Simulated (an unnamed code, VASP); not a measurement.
# Two plane-wave programs on Ga

```
Ga
1.0
     1.50201   -4.15476    0.00000
     1.50201    4.15476    0.00000
     0.00000    0.00000    3.35693
Ga
2
Direct
  0.89775 0.10225 0.25000
  0.10225 0.89775 0.75000
```

Alike in both runs: task single point; functional PBE; k mesh 16 × 16 × 14; occupations gaussian, width 0.1 eV; no spin polarisation.

|  | VASP | unnamed code |
| --- | --- | --- |
| version | VASP 6.6.1 | unnamed code |
| potentials or method | VASP PAW PBE potentials, release 64 (Ga_d) | scalar-relativistic, plane waves, PAW |
| plane-wave cutoff (eV) | 520 | 420 |
| valence electrons in the cell | 26 | 26 |

The unnamed code gave:

- gap on the k mesh at the Fermi level (eV): none
- pressure (GPa): 3.8
- traceless stress, the component that is largest in VASP (GPa): -9.46
- rms of the force components (eV/Å): 1.349

Problem. Which values does VASP return?

Solution. gap on the k mesh at the Fermi level (eV): none; pressure (GPa): 3.8; traceless stress, the component that is largest in VASP (GPa): -9.52; rms of the force components (eV/Å): 1.361.

Atom by atom the forces differ by 0.012 eV/Å (rms over components). A gap of «none» marks a metal or a gap that the smearing closes.

Run times:

|  | VASP | unnamed code |
| --- | --- | --- |
| wall time | not given | 18 s |
| run on | 1 core | 1 thread |
| processor | Intel Xeon 8259CL | not recorded |
| launch command | `mpirun -np 1 vasp_std > vasp.out` | `dft run input.yaml --threads 1 --pin off --max-ram 1331MiB --backend cpu --events-out ev --progress --plain --runs-dir out` |

Each time is that of a single run on a host shared with other jobs, which can slow it. A time includes anything else that the run computed. The unnamed code was a development build.
